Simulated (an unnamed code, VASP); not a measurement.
**One calculation of ZrN, two programs**

```
Zr N
1.0
     0.00000    2.27969    2.27969
     2.27969    0.00000    2.27969
     2.27969    2.27969    0.00000
Zr N
1 1
Direct
  0.50000 0.50000 0.50000
  0.00000 0.00000 0.00000
```

Alike in both runs: functional PBE; dispersion D3(BJ); k mesh 16 × 16 × 16; occupations gaussian, width 0.1 eV; no spin polarisation.

The unnamed code relaxed the structure, and its values are those at the end. VASP's run is a single point on that final structure, the one shown.

```csv
,VASP,unnamed code
version,VASP 6.6.1,unnamed code
potentials or method,"VASP PAW PBE potentials, release 64 (Zr_sv, N)","scalar-relativistic, plane waves, PAW"
plane-wave cutoff (eV),600,420
valence electrons in the cell,17,17
```

|  | VASP | unnamed code | unnamed code less VASP |
| --- | --- | --- | --- |
| gap on the k mesh at the Fermi level (eV) | none | none | - |
| pressure (GPa) | 0.1 | 0.0 | -0.09 |

A gap of «none» marks a metal or a gap that the smearing closes.

Run times:

- unnamed code: 14 s of wall time on 2 threads of an Intel Xeon Platinum 8259CL (Skylake/Cascade Lake), started by `dft run input.yaml --threads 2 --pin off --max-ram 5120MiB --backend cpu --events-out ev --progress --plain --runs-dir out`.

Each time is that of a single run on a host shared with other jobs, which can slow it. The unnamed code's time covers its whole relaxation, of 7 steps. The unnamed code was a development build.
